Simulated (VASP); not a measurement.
# PtS2 in VASP: further runs

The runs below take PtS2 through single point, with PBE+D3(BJ).

All numbers are computed with VASP 6.6.1; they aren't measurements. Logs are shortened: lines on timing, memory, paths and dates and some standing lists are left out, and cuts for length are marked.

### Step 1. The cell of the first run

The cell holds a slab with vacuum, 6 atoms: a = 3.541 Å, b = 3.541 Å, c = 22.468 Å, α = 90.00°, β = 90.00°, γ = 120.00°.

### Step 2. Single point, PBE+D3(BJ) (layers slid over each other)

Input file INCAR:

```
  PREC = Accurate
  ENCUT = 400
  EDIFF = 1E-6
  ISMEAR = 0
  SIGMA = 0.05
  LREAL = False
  LASPH = True
  NELM = 120
  ALGO = Normal
  ISIF = 2
  LWAVE = False
  LCHARG = True
  LDIPOL = True
  IDIPOL = 3
  DIPOL = 0.5 0.5 0.388
  GGA = PE
  IVDW = 12
  LELF = True
  LVHAR = True
  LVACPOTAV = True
  NBANDS = 31
  GGA_COMPAT = False
  NELMDL = -8
```

Input file KPOINTS:

```
regular mesh
0
Gamma
  9 9 1
```

Input file POSCAR:

```
PtS2
1.0
    3.5412330581      0.0000000000      0.0000000000
   -1.7706165290      3.0667977890      0.0000000000
    0.0000000000      0.0000000000     22.4677902592
Pt S
2 4
Direct
    0.0000000000      0.0000000000      0.2555635200
    0.0000000000      0.0000000000      0.5201153545
    0.3333333333      0.6666666667      0.3108403207
    0.6666666667      0.3333333333      0.2002867193
    0.3333333333      0.6666666667      0.5753921552
    0.6666666667      0.3333333333      0.4648385537
```

Potentials or basis: VASP PAW PBE potentials, release 64 (Pt, S).

Command:

```sh
> cat potpaw_PBE.64/Pt/POTCAR potpaw_PBE.64/S/POTCAR > POTCAR
> mpirun -np 1 vasp_std > vasp.out
```

OUTCAR:

```text
PREC = Accurate
   ENCUT = 400
   EDIFF = 1E-6
   ISMEAR = 0
   LREAL = False
   LASPH = True
   NELM = 120
   ISIF = 2
   GGA = PE
   IVDW = 12
   NELMDL = -8
 IVDW          = 12

 ion  position               nearest neighbor table
   1  0.000  0.000  0.256-   3 2.39   4 2.39   3 2.39   4 2.39   4 2.39   3 2.39
   2  0.000  0.000  0.520-   5 2.39   5 2.39   5 2.39   6 2.39   6 2.39   6 2.39
   3  0.333  0.667  0.311-   1 2.39   1 2.39   1 2.39
   4  0.667  0.333  0.200-   1 2.39   1 2.39   1 2.39
   5  0.333  0.667  0.575-   2 2.39   2 2.39   2 2.39
   6  0.667  0.333  0.465-   2 2.39   2 2.39   2 2.39

  LATTYP: Found a hexagonal cell.
 ALAT       =     3.5412330581
 C/A-ratio  =     6.3446234378

  Lattice vectors:

 A1 = (   3.5412330581,   0.0000000000,   0.0000000000)
 A2 = (  -1.7706165290,   3.0667977890,   0.0000000000)
 A3 = (   0.0000000000,   0.0000000000,  22.4677902592)

Analysis of symmetry for initial positions (statically):
=====================================================================
 Subroutine PRICEL returns:
 Original cell was already a primitive cell.

 Routine SETGRP: Setting up the symmetry group for a
 hexagonal supercell.

 Subroutine GETGRP returns: Found 12 space group operations
 (whereof  6 operations were pure point group operations)
 out of a pool of 24 trial point group operations.

The static configuration has the point symmetry C_3v.
 The point group associated with its full space group is D_3d.

Analysis of symmetry for dynamics (positions and initial velocities):
=====================================================================
 Subroutine PRICEL returns:
 Original cell was already a primitive cell.

 Routine SETGRP: Setting up the symmetry group for a
 hexagonal supercell.

 Subroutine GETGRP returns: Found 12 space group operations
 (whereof  6 operations were pure point group operations)
 out of a pool of 24 trial point group operations.

The dynamic configuration has the point symmetry C_3v.
 The point group associated with its full space group is D_3d.

 Subroutine INISYM returns: Found 12 space group operations
 (whereof  6 operations are pure point group operations),
 and found     1 'primitive' translations

----------------------------------------------------------------------------------------

                                     Primitive cell

  volume of cell :     244.0057

  direct lattice vectors                    reciprocal lattice vectors
     3.541233058  0.000000000  0.000000000     0.282387514  0.163036507  0.000000000
    -1.770616529  3.066797789  0.000000000     0.000000000  0.326073015  0.000000000
     0.000000000  0.000000000 22.467790259     0.000000000  0.000000000  0.044508160

  length of vectors
     3.541233058  3.541233058 22.467790259     0.326073015  0.326073015  0.044508160

  position of ions in fractional coordinates (direct lattice)
     0.000000000  0.000000000  0.255563520
     0.000000000  0.000000000  0.520115354
     0.333333333  0.666666667  0.310840321
     0.666666667  0.333333333  0.200286719
     0.333333333  0.666666667  0.575392155
     0.666666667  0.333333333  0.464838554

  ion indices of the primitive-cell ions
   primitive index   ion index
                 1           1
                 2           2
                 3           3
                 4           4
                 5           5
                 6           6

----------------------------------------------------------------------------------------

 KPOINTS: regular mesh

Automatic generation of k-mesh.
 Grid dimensions read from file:
 generate k-points for:    9    9    1

 Generating k-lattice:

  Cartesian coordinates                     Fractional coordinates (reciprocal lattice)
     0.031376390  0.018115167  0.000000000     0.111111111  0.000000000  0.000000000
     0.000000000  0.036230335  0.000000000     0.000000000  0.111111111  0.000000000
     0.000000000  0.000000000  0.044508160     0.000000000  0.000000000  1.000000000

  Length of vectors
     0.036230335  0.036230335  0.044508160

  Shift w.r.t. Gamma in fractional coordinates (k-lattice)
     0.000000000  0.000000000  0.000000000

 Subroutine IBZKPT returns following result:
 ===========================================

 Found     12 irreducible k-points:

 Following reciprocal coordinates:
            Coordinates               Weight
  0.000000  0.000000  0.000000      1.000000
  0.111111  0.000000  0.000000      6.000000
  0.222222  0.000000  0.000000      6.000000
  0.333333  0.000000  0.000000      6.000000
  0.444444  0.000000  0.000000      6.000000
  0.111111  0.111111  0.000000      6.000000
  0.222222  0.111111  0.000000     12.000000
  0.333333  0.111111  0.000000     12.000000
  0.444444  0.111111  0.000000      6.000000
  0.222222  0.222222  0.000000      6.000000
  0.333333  0.222222  0.000000     12.000000
  0.333333  0.333333  0.000000      2.000000
   k-points           NKPTS =     12   k-points in BZ     NKDIM =     12   number of bands    NBANDS=     31
   number of dos      NEDOS =    301   number of ions     NIONS =      6
   total plane-waves  NPLWV =  86400
   dimension x,y,z NGX =    24 NGY =   24 NGZ =  150
   dimension x,y,z NGXF=    48 NGYF=   48 NGZF=  300
   ions per type =               2   4
   NGX,Y,Z   is equivalent  to a cutoff of  11.27, 11.27, 11.10 a.u.
   NGXF,Y,Z  is equivalent  to a cutoff of  22.53, 22.53, 22.20 a.u.
 SYSTEM =  unknown system
   PREC   = accura    normal or accurate (medium, high low for compatibility)
   ISTART =      0    job   : 0-new  1-cont  2-samecut
   ICHARG =      2    charge: 1-file 2-atom 10-const
   ISPIN  =      1    spin polarized calculation?
   LNONCOLLINEAR =      F non collinear calculations
   LSORBIT =      F    spin-orbit coupling
   LASPH  =      T    aspherical Exc in radial PAW
   ENCUT  =  400.0 eV  29.40 Ry    5.42 a.u.   5.77  5.77 36.64*2*pi/ulx,y,z
   NELM   =    120;   NELMIN=  2; NELMDL= -8     # of ELM steps
   EDIFF  = 0.1E-05   stopping-criterion for ELM
   LREAL  =      F    real-space projection
   EDIFFG = 0.1E-04   stopping-criterion for IOM
   NSW    =      0    number of steps for IOM
   IBRION =     -1    ionic relax: 0-MD 1-quasi-New 2-CG
   NFREE  =      0    steps in history (QN), initial steepest desc. (CG)
   ISIF   =      2    stress and relaxation
   ISYM   =      2    0-nonsym 1-usesym 2-fastsym
   POTIM  = 0.5000    time-step for ionic-motion
   TEBEG  =    0.0;   TEEND  =   0.0 temperature during run
   PSTRESS=    0.0 pullay stress
   NELECT =      44.0000    total number of electrons
   NUPDOWN=      -1.0000    fix difference up-down
   EMIN   =  10.00;   EMAX   =-10.00  energy-range for DOS
   EFERMI =   0.00;   METHOD = LEGACY
   ISMEAR =     0;   SIGMA  =   0.05  broadening in eV -4-tet -1-fermi 0-gaus
   EFERMI_NEDOS =   21; number of points for ismear=-14 and -15
   IALGO  =     38    algorithm
   IMIX   =      4    mixing-type and parameters
     AMIX     =   0.40;   BMIX     =  1.00
     AMIX_MAG =   1.60;   BMIX_MAG =  1.00
  volume/ion in A,a.u.               =      40.67       274.44
  Fermi-wavevector in a.u.,A,eV,Ry     =   0.924895  1.747798 11.638840  0.855431
  Thomas-Fermi vector in A             =   2.050690
   LORBIT       =      0    0 simple, 1 ext, 2 COOP (PROOUT), +10 PAW based schemes
   GGA     = PE    functional components
   LHFCALC =     F    Hartree Fock is set to
   AEXX    =    0.0000 exact exchange contribution
   IVDW    =    12    specifies the selected vdW correction
   LEPSILON=     F    determine dielectric tensor
   LRPA    =     F    only Hartree local field effects (RPA)
 non-spin polarized calculation
 Gauss-broadening in eV      SIGMA  =   0.05
  energy-cutoff  :      400.00
  volume of cell :      244.01
 maximum number of plane-waves:      4458
 NGX is ok and might be reduce to    24
   NGX = 11   NGY = 11   NGZ = 73

 dipolmoment           0.000000      0.000000      0.000000 electrons x Angstroem

 number of electron      43.9999985 magnetization

 dipolmoment           0.000000      0.000000     -0.000005 electrons x Angstroem

 Free energy of the ion-electron system (eV)
  ---------------------------------------------------
  ext. energy  EPLUGINS =         0.00000000
  ---------------------------------------------------
  free energy    TOTEN  =       -30.90436436 eV

  energy without entropy =      -30.90436436  energy(sigma->0) =      -30.90436436

 E-fermi :  -0.3998     XC(G=0):  -5.4618

 val. band max:       -0.6312327042   @ k =   0.1111   0.1111   0.0000
 cond. band min:       0.8705270601   @ k =   0.2222   0.0000   0.0000
 fundamental gap:      1.5017597644
 Fermi energy:        -0.3998355791

 k-point     1 :       0.0000    0.0000    0.0000
  band No.  band energies     occupation
      1     -14.9091      2.00000
      2     -14.8714      2.00000
      3     -12.7356      2.00000
      4     -12.6462      2.00000
      5      -6.3907      2.00000
      6      -6.3907      2.00000
[... 23 lines left out ...]
     30       5.3167      0.00000
     31       5.5675      0.00000

 k-point     2 :       0.1111    0.0000    0.0000
  band No.  band energies     occupation
      1     -14.7547      2.00000
      2     -14.7172      2.00000
      3     -12.7633      2.00000
      4     -12.6822      2.00000
      5      -6.4000      2.00000
      6      -6.3693      2.00000
[... 23 lines left out ...]
     30       5.9528      0.00000
     31       5.9896      0.00000

 k-point     3 :       0.2222    0.0000    0.0000
  band No.  band energies     occupation
      1     -14.3265      2.00000
      2     -14.2903      2.00000
      3     -12.8343      2.00000
      4     -12.7736      2.00000
      5      -6.3556      2.00000
      6      -6.2725      2.00000
[... 295 lines left out ...]
     30       7.6060      0.00000
     31       7.9658      0.00000

 k-point    12 :       0.3333    0.3333    0.0000
  band No.  band energies     occupation
      1     -12.9710      2.00000
      2     -12.9710      2.00000
      3     -12.9592      2.00000
      4     -12.9591      2.00000
      5      -6.2381      2.00000
      6      -6.1937      2.00000
[... 23 lines left out ...]
     30       7.8423      0.00000
     31       8.1741      0.00000

------------------------ aborting loop because EDIFF is reached ----------------------------------------

 Edisp (eV)   -1.88875

 E8    (eV) :    -0.7829

  FORCE on cell =-STRESS in cart. coord.  units (eV):
  Direction    XX          YY          ZZ          XY          YZ          ZX
  --------------------------------------------------------------------------------------
  -------------------------------------------------------------------------------------
  Total      -0.45115    -0.45115    -0.92373    -0.00000     0.00000    -0.00000
  in kB      -2.96232    -2.96232    -6.06536    -0.00000     0.00000    -0.00000
  external pressure =       -4.00 kB  Pullay stress =        0.00 kB

 VOLUME and BASIS-vectors are now :
 -----------------------------------------------------------------------------
  energy-cutoff  :      400.00
  volume of cell :      244.01
      direct lattice vectors                 reciprocal lattice vectors
     3.541233058  0.000000000  0.000000000     0.282387514  0.163036507  0.000000000
    -1.770616529  3.066797789  0.000000000     0.000000000  0.326073015  0.000000000
     0.000000000  0.000000000 22.467790259     0.000000000  0.000000000  0.044508160

 POSITION                                       TOTAL-FORCE (eV/Angst)
 -----------------------------------------------------------------------------------
      0.00000      0.00000      5.74195         0.000000      0.000000      0.086022
      0.00000      0.00000     11.68584         0.000000     -0.000000     -0.086022
     -0.00000      2.04453      6.98390        -0.000000     -0.000000      0.017014
      1.77062      1.02227      4.50000        -0.000000      0.000000      0.036866
     -0.00000      2.04453     12.92779         0.000000     -0.000000     -0.036866
      1.77062      1.02227     10.44390         0.000000     -0.000000     -0.017014
 -----------------------------------------------------------------------------------
    total drift:                                0.000000      0.000000     -0.000201

  FREE ENERGIE OF THE ION-ELECTRON SYSTEM (eV)
  ---------------------------------------------------
  free  energy   TOTEN  =       -32.7931176440 eV

  energy  without entropy=      -32.7931176440  energy(sigma->0) =      -32.79311764

 vacuum level on the upper side and lower side of the slab         5.485         5.485
```

Run time: 96 s. Hardware: 1 thread of Intel Xeon 8481C, shared host; peak memory 0.29 GiB.

What came out:

- Free energy: -32.7931 eV
- Largest force: 0.086 eV/Å
- Band gap on the k mesh: 1.50 eV (least direct gap 1.62 eV)
- Dispersion energy per atom: -0.315 eV

Forces in eV/Å, atoms in the order of the input:
```
Pt   0.000  0.000  0.086
Pt   0.000  0.000 -0.086
S    0.000  0.000  0.017
S    0.000  0.000  0.037
S    0.000  0.000 -0.037
S    0.000  0.000 -0.017
```

Caveat: the cell differs from its parent crystal (layers slid over each other); spin-orbit coupling is left out, which moves the levels of the heavy elements.

### Step 3. Single point, PBE+D3(BJ)

Input file INCAR:

```
SYSTEM = PtS2
PREC = Accurate
ENCUT = 400
EDIFF = 1E-6
ISMEAR = 0
SIGMA = 0.05
LREAL = .FALSE.
LASPH = .TRUE.
NELM = 120
ALGO = Normal
ISIF = 2
LWAVE = .FALSE.
LCHARG = .FALSE.
LDIPOL = .TRUE.
IDIPOL = 3
DIPOL = 0.5 0.5 0.382
GGA = PE
IVDW = 12
NBANDS = 31
GGA_COMPAT = .FALSE.
NELMDL = -8
```

Input file KPOINTS:

```
regular mesh
0
G
  9 9 1
  0 0 0
```

Input file POSCAR:

```
PtS2
1.0
    3.5412330581      0.0000000000      0.0000000000
   -1.7706165290      3.0667977890      0.0000000000
    0.0000000000      0.0000000000     22.4677902592
Pt S
2 4
Direct
    0.0000000000      0.0000000000      0.2555635200
   -0.3333333333      0.3333333333      0.5089883145
    0.3333333333      0.6666666667      0.3108403207
    0.6666666667      0.3333333333      0.2002867193
    0.0000000000      1.0000000000      0.5642651152
    0.3333333333      0.6666666667      0.4537115138
```

Potentials or basis: VASP PAW PBE potentials, release 64 (Pt, S).

Command:

```sh
> cat potpaw_PBE.64/Pt/POTCAR potpaw_PBE.64/S/POTCAR > POTCAR
> mpirun -np 1 vasp_std > vasp.out
```

It took 2 min on 1 thread of Intel Xeon 8481C, shared host; peak memory 0.29 GiB.

The run converged. Its results:

```
Free energy                : -32.7227 eV
Largest force              : 0.230 eV/Å
Band gap on the k mesh     : 1.14 eV (least direct gap 1.28 eV)
Dispersion energy per atom : -0.322 eV
```

Forces in eV/Å, atoms in the order of the input:
```
Pt   0.000  0.000  0.004
Pt   0.000  0.000 -0.004
S    0.000  0.000 -0.230
S    0.000  0.000  0.040
S    0.000  0.000 -0.040
S    0.000  0.000  0.230
```

Levels at points of the mesh, in eV from the valence-band top:
```csv
k point,band 20,band 21,band 22,band 23,band 24,band 25
"(0.00, 0.00, 0.00)",-0.72,-0.72,-0.47,2.64,2.64,2.79
```

Caveat: spin-orbit coupling is left out, which moves the levels of the heavy elements.
